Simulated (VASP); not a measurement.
# AlSi16 (a cell with a defect) in VASP: single point with PBE

Aim: the single point of AlSi16 (a cell with a defect) with PBE.

Program: VASP 6.6.1. These are calculated values, not measurements. Logs are shortened: lines on timing, memory, paths and dates and some standing lists are left out, and cuts for length are marked.

## 1. The cell of the first run

The cell holds a defect, 17 atoms: a = 7.679 Å, b = 7.679 Å, c = 7.679 Å, α = 60.00°, β = 60.00°, γ = 60.00°.

## 2. Single point, PBE, collinear spin

Input file INCAR:

```
SYSTEM = AlSi16
  PREC = Accurate
  ENCUT = 520
  EDIFF = 1E-6
  ISMEAR = -1
  SIGMA = 0.05
  LREAL = Auto
  LASPH = .TRUE.
  NELM = 150
  ALGO = Normal
  ISIF = 2
  LWAVE = .FALSE.
  LCHARG = .FALSE.
  ISPIN = 2
  MAGMOM = 0 0 0 0 0 0 0 0 0 0 0 0 0 0 0 0 1
  LORBIT = 11
  GGA = PE
  NBANDS = 52
```

Input file KPOINTS:

```
Automatic mesh
0
G
  2 2 2
  0 0 0
```

Input file POSCAR:

```
AlSi16
1.0
    0.0000000000      5.4300000000      5.4300000000
    5.4300000000      0.0000000000      5.4300000000
    5.4300000000      5.4300000000      0.0000000000
Si Al
16 1
Direct
    0.0014171575     -0.0039377705      0.0011422966
    0.1234950087      0.1265475961      0.1234036246
   -0.0127994420      0.0040783156      0.5045285203
    0.1236654694      0.1263792324      0.6263241944
    0.0013362134      0.5013727668      0.0010545947
    0.1249076762      0.6248231813      0.1252837981
    0.0011493622      0.5011888577      0.4965558405
    0.1237120688      0.6237559130      0.6262359176
    0.5050884827      0.0050043359     -0.0152692145
    0.6265891730      0.1265832412      0.1233851312
    0.5043017789      0.0042414476      0.5047246336
    0.6255495878      0.1259950553      0.6233280707
    0.4961531672      0.5014118394      0.0010982293
    0.6265136225      0.6235534388      0.1234187500
    0.5039610748      0.4876950430      0.5043284693
    0.6263398672      0.6237291473      0.6262796447
    0.3760020317      0.8767374591      0.3719737990
```

Potentials or basis: VASP PAW PBE potentials, release 64 (Si, Al).

On the command line:

```console
cat potpaw_PBE.64/Si/POTCAR potpaw_PBE.64/Al/POTCAR > POTCAR
mpirun -np 1 vasp_std > vasp.out
```

OUTCAR:

```text
SYSTEM = AlSi16
   PREC = Accurate
   ENCUT = 520
   EDIFF = 1E-6
   ISMEAR = -1
   LREAL = Auto
   LASPH = .TRUE.
   NELM = 150
   ISIF = 2
   ISPIN = 2
   LORBIT = 11
   GGA = PE

 ion  position               nearest neighbor table
   1  0.001  0.996  0.001-   6 2.33   4 2.35   2 2.35  10 2.35
   2  0.123  0.127  0.123-   5 2.35   1 2.35   3 2.39   9 2.39  17 2.72
   3  0.987  0.004  0.505-  12 2.27   8 2.39   4 2.39   2 2.39  17 2.44
   4  0.124  0.126  0.626-   7 2.35   1 2.35   3 2.39  11 2.39  17 2.74
   5  0.001  0.501  0.001-   6 2.33   8 2.35  14 2.35   2 2.35
   6  0.125  0.625  0.125-   1 2.33  13 2.33   5 2.33   7 2.33
   7  0.001  0.501  0.497-   6 2.33   8 2.35  16 2.35   4 2.35
   8  0.124  0.624  0.626-   7 2.35   5 2.35  15 2.38   3 2.39  17 2.74
   9  0.505  0.005  0.985-  12 2.27  14 2.39   2 2.39  10 2.39  17 2.43
  10  0.627  0.127  0.123-  13 2.35   1 2.35  11 2.39   9 2.39  17 2.72
  11  0.504  0.004  0.505-  12 2.27  16 2.39   4 2.39  10 2.39  17 2.44
  12  0.626  0.126  0.623-   9 2.27  11 2.27   3 2.27  15 2.27
  13  0.496  0.501  0.001-   6 2.33  16 2.35  14 2.35  10 2.35
  14  0.627  0.624  0.123-   5 2.35  13 2.35  15 2.39   9 2.39  17 2.72
  15  0.504  0.488  0.504-  12 2.27   8 2.38  16 2.39  14 2.39  17 2.44
  16  0.626  0.624  0.626-   7 2.35  13 2.35  15 2.39  11 2.39  17 2.74
  17  0.376  0.877  0.372-   9 2.43  11 2.44   3 2.44  15 2.44  10 2.72   2 2.72  14 2.72   4 2.74
                            16 2.74   8 2.74

  LATTYP: Found a face centered cubic cell.
 ALAT       =    10.8600000000

  Lattice vectors:

 A1 = (   0.0000000000,   5.4300000000,   5.4300000000)
 A2 = (   5.4300000000,   0.0000000000,   5.4300000000)
 A3 = (   5.4300000000,   5.4300000000,   0.0000000000)

Analysis of symmetry for initial positions (statically):
=====================================================================
 Subroutine PRICEL returns:
 Original cell was already a primitive cell.

 Routine SETGRP: Setting up the symmetry group for a
 face centered cubic supercell.

 Subroutine GETGRP returns: Found  1 space group operations
 (whereof  1 operations were pure point group operations)
 out of a pool of 48 trial point group operations.

The static configuration has the point symmetry C_1 .

Analysis of symmetry for dynamics (positions and initial velocities):
=====================================================================
 Subroutine PRICEL returns:
 Original cell was already a primitive cell.

 Routine SETGRP: Setting up the symmetry group for a
 face centered cubic supercell.

 Subroutine GETGRP returns: Found  1 space group operations
 (whereof  1 operations were pure point group operations)
[... 174 lines left out ...]
  ---------------------------------------------------
  free energy    TOTEN  =       -86.70864110 eV

  energy without entropy =      -86.68102766  energy(sigma->0) =      -86.69483438

 E-fermi :   6.8978     XC(G=0):  -9.6572

 val. band max:        6.6865982522   @ k =   0.0000   0.0000   0.0000
 cond. band min:       6.9013216985   @ k =   0.0000   0.0000   0.0000
 fundamental gap:      0.2147234463
 Fermi energy:         6.8977740599

 spin component 1

 k-point     1 :       0.0000    0.0000    0.0000
  band No.  band energies     occupation
      1      -6.0057      1.00000
      2      -3.5557      1.00000
      3      -3.5355      1.00000
      4      -3.5353      1.00000
      5      -3.5350      1.00000
      6      -2.4027      1.00000
[... 373 lines left out ...]
     44      10.3344      0.00000
     45      10.4637      0.00000
 Fermi energy:         6.8977740599

 spin component 2

 k-point     1 :       0.0000    0.0000    0.0000
  band No.  band energies     occupation
      1      -6.0057      1.00000
      2      -3.5557      1.00000
      3      -3.5355      1.00000
      4      -3.5353      1.00000
      5      -3.5350      1.00000
      6      -2.4027      1.00000
[... 373 lines left out ...]
     44      10.3344      0.00000
     45      10.4637      0.00000
 [bands above 45 left out]

------------------------ aborting loop because EDIFF is reached ----------------------------------------

  FORCE on cell =-STRESS in cart. coord.  units (eV):
  Direction    XX          YY          ZZ          XY          YZ          ZX
  --------------------------------------------------------------------------------------
  -------------------------------------------------------------------------------------
  Total       10.7949443     10.7956190     10.7981389      0.0381809     -0.0240713     -0.0311394
  in kB       54.0133987     54.0167745     54.0293829      0.1910411     -0.1204427     -0.1558084
  external PRESSURE =      54.0198520 kB  Pullay stress =       0.0000000 kB

 VOLUME and BASIS-vectors are now :
 -----------------------------------------------------------------------------
  energy-cutoff  :      520.00
  volume of cell :      320.21
      direct lattice vectors                 reciprocal lattice vectors
     0.000000000  5.430000000  5.430000000    -0.092081031  0.092081031  0.092081031
     5.430000000  0.000000000  5.430000000     0.092081031 -0.092081031  0.092081031
     5.430000000  5.430000000  0.000000000     0.092081031  0.092081031 -0.092081031

 POSITION                                       TOTAL-FORCE (eV/Angst)
 -----------------------------------------------------------------------------------
      5.41482      0.01390      5.41631         0.007361     -0.001577      0.000601
      1.35724      1.34066      1.35773        -0.011232      0.002616      0.010128
      2.76174      8.10009      5.38264        -0.027550      0.012273      0.033717
      4.08718      4.07244      1.35774         0.004064      0.003826     -0.000458
      2.72818      0.01298      2.72971        -0.000525      0.000268     -0.006887
      4.07308      1.35854      4.07104        -0.001975     -0.003099      0.004074
[... 9 lines left out ...]
      6.78755      6.80172      6.78787         0.005372      0.005433      0.001116
      6.78050      4.06151      6.80238         0.021652      0.030101     -0.038227
 -----------------------------------------------------------------------------------
    total drift:                                0.004526      0.007868     -0.008457

  FREE ENERGIE OF THE ION-ELECTRON SYSTEM (eV)
  ---------------------------------------------------
  free  energy   TOTEN  =       -86.7086411041 eV

  energy  without entropy=      -86.6810276622  energy(sigma->0) =      -86.69483438

 total charge

# of ion       s       p       d       tot
------------------------------------------
    1        0.746   0.949   0.000   1.696
    2        0.743   0.929   0.000   1.672
    3        0.758   0.950   0.000   1.708
    4        0.743   0.930   0.000   1.672
    5        0.746   0.950   0.000   1.696
    6        0.736   0.970   0.000   1.706
[... 9 lines left out ...]
   16        0.743   0.930   0.000   1.673
   17        0.507   0.335   0.000   0.842
--------------------------------------------------
tot         12.479  15.472   0.000  27.951

 magnetization (x)

# of ion       s       p       d       tot
------------------------------------------
    1        0.000   0.000   0.000   0.000
    2        0.000  -0.000   0.000  -0.000
    3       -0.000  -0.000   0.000  -0.000
    4        0.000  -0.000   0.000  -0.000
    5        0.000   0.000   0.000   0.000
    6        0.000  -0.000   0.000  -0.000
[... 9 lines left out ...]
   16        0.000  -0.000   0.000  -0.000
   17       -0.000   0.000   0.000  -0.000
--------------------------------------------------
tot          0.000   0.000   0.000   0.000
```

OSZICAR:

```text
N       E                     dE             d eps       ncg     rms          rms(c)
DAV:   1     0.152610245501E+03    0.15261E+03   -0.25473E+04  1664   0.106E+03
DAV:   2    -0.748776064351E+02   -0.22749E+03   -0.21300E+03  2052   0.160E+02
DAV:   3    -0.880259759750E+02   -0.13148E+02   -0.12861E+02  2160   0.340E+01
DAV:   4    -0.882791692584E+02   -0.25319E+00   -0.25212E+00  2104   0.583E+00
DAV:   5    -0.882852786780E+02   -0.61094E-02   -0.61043E-02  2080   0.875E-01    0.145E+01
DAV:   6    -0.871674539215E+02    0.11178E+01   -0.92683E-01  1992   0.286E+00    0.878E+00
DAV:   7    -0.866975715554E+02    0.46988E+00   -0.12305E+00  1984   0.315E+00    0.113E+00
DAV:   8    -0.867082011019E+02   -0.10630E-01   -0.92287E-02  1944   0.105E+00    0.813E-01
DAV:   9    -0.867066540119E+02    0.15471E-02   -0.53184E-03  2076   0.255E-01    0.350E-01
DAV:  10    -0.867079360909E+02   -0.12821E-02   -0.22391E-03  1960   0.144E-01    0.151E-01
DAV:  11    -0.867085250256E+02   -0.58893E-03   -0.68825E-04  2016   0.971E-02    0.682E-02
DAV:  12    -0.867086071369E+02   -0.82111E-04   -0.80066E-05  1936   0.373E-02    0.359E-02
DAV:  13    -0.867086379646E+02   -0.30828E-04   -0.37189E-05  1928   0.212E-02    0.809E-03
DAV:  14    -0.867086404470E+02   -0.24824E-05   -0.40427E-06  1984   0.817E-03    0.448E-03
DAV:  15    -0.867086411041E+02   -0.65712E-06   -0.47745E-07  1152   0.271E-03
   1 F= -.86708641E+02 E0= -.86694834E+02  d E =-.276134E-01  mag=     0.0000
```

stdout:

```text
POSCAR found type information on POSCAR SiAl
 POSCAR found :  2 types and      17 ions
 scaLAPACK will be used
 LDA part: xc-table for (Slater+PW92), standard interpolation
 POSCAR, INCAR and KPOINTS ok, starting setup
 FFT: planning ... GRIDC
 FFT: planning ... GRID_SOFT
 FFT: planning ... GRID
 WAVECAR not read
 entering main loop
```

Run time: 4.1 min. Hardware: 1 thread of Intel Xeon 6975P-C (Granite Rapids), shared host; peak memory 0.7 GiB.

Results:

```
Free energy                                           : -86.7086 eV
Pressure                                              : 5.4 GPa
Largest force                                         : 0.053 eV/Å
Net moment                                            : 0.00 μB per cell
Valence electrons inside the program's atomic spheres : Si 1.70, 1.67, 1.71, 1.76 (each value once); Al 0.84
```

Forces on the atoms (eV/Å):
```
Si   0.007 -0.002  0.001
Si  -0.011  0.003  0.010
Si  -0.028  0.012  0.034
Si   0.004  0.004  0.000
Si  -0.001  0.000 -0.007
Si  -0.002 -0.003  0.004
Si  -0.002 -0.001  0.000
Si   0.003  0.000 -0.007
Si   0.030  0.026 -0.023
Si  -0.009 -0.009 -0.004
Si  -0.029 -0.032 -0.012
Si   0.000 -0.001  0.002
Si  -0.001  0.007 -0.001
Si   0.001 -0.013  0.012
Si   0.011 -0.027  0.030
Si   0.005  0.005  0.001
Al   0.022  0.030 -0.038
```

Caveat: the k points lie up to 0.50 Å⁻¹ apart.
